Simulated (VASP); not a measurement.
Here is a VASP 6.6.1 calculation.

The input INCAR:

```
SYSTEM = LiNbO3
PREC = Accurate
ENCUT = 520
EDIFF = 1E-7
ISMEAR = 0
SIGMA = 0.05
LREAL = .FALSE.
LASPH = .TRUE.
NELM = 60
ALGO = Normal
ISIF = 2
LWAVE = .FALSE.
LCHARG = .FALSE.
GGA = PE
NBANDS = 45
```

File KPOINTS:

```
Automatic mesh
0
G
  6 6 6
  0 0 0
```

The input POSCAR:

```
LiNbO3
1.0
    2.4896500000      1.4374000978      4.4452000000
   -2.4896500000      1.4374000978      4.4452000000
    0.0000000000     -2.8748001953      4.4452000000
Li Nb O
2 2 6
Direct
    0.2500000000      0.2500000000      0.2500000000
    0.7500000000      0.7500000000      0.7500000000
    0.0000000000      0.0000000000      0.0000000000
    0.5000000000      0.5000000000      0.5000000000
    0.1303353734      0.3696646266      0.7500000000
    0.7500000000      0.1303353734      0.3696646266
    0.3696646266      0.7500000000      0.1303353734
    0.8696646266      0.6303353734      0.2500000000
    0.2500000000      0.8696646266      0.6303353734
    0.6303353734      0.2500000000      0.8696646266
```

Potentials or basis: VASP PAW PBE potentials, release 64 (Li_sv, Nb_sv, O).

Run with:

```sh
$ cat potpaw_PBE.64/Li_sv/POTCAR potpaw_PBE.64/Nb_sv/POTCAR potpaw_PBE.64/O/POTCAR > POTCAR
$ mpirun -np 1 vasp_std > vasp.out
```

Question: Predict the largest force.

Answer: 1.149 eV/Å.

Question: Predict the band gap on the k mesh.

Answer: 2.91 eV (least direct gap 3.01 eV).

Forces on the atoms (eV/Å):
```
Li   0.000  0.000  0.000
Li   0.000  0.000  0.000
Nb   0.000  0.000  0.000
Nb   0.000  0.000  0.000
O   -1.149  0.000  0.000
O    0.574 -0.995  0.000
O    0.574  0.995  0.000
O    1.149  0.000  0.000
O   -0.574  0.995  0.000
O   -0.574 -0.995  0.000
```

Caveat: forces of over 1 eV/Å act on the atoms, so gaps and moduli don't describe the material at rest. A k mesh can miss the band edges.

A run of the PBE single point behind this (10 atoms in its input) needed 2.5 min on one MPI rank of Intel Xeon Platinum 8488C (Sapphire Rapids). The host was shared with other jobs.
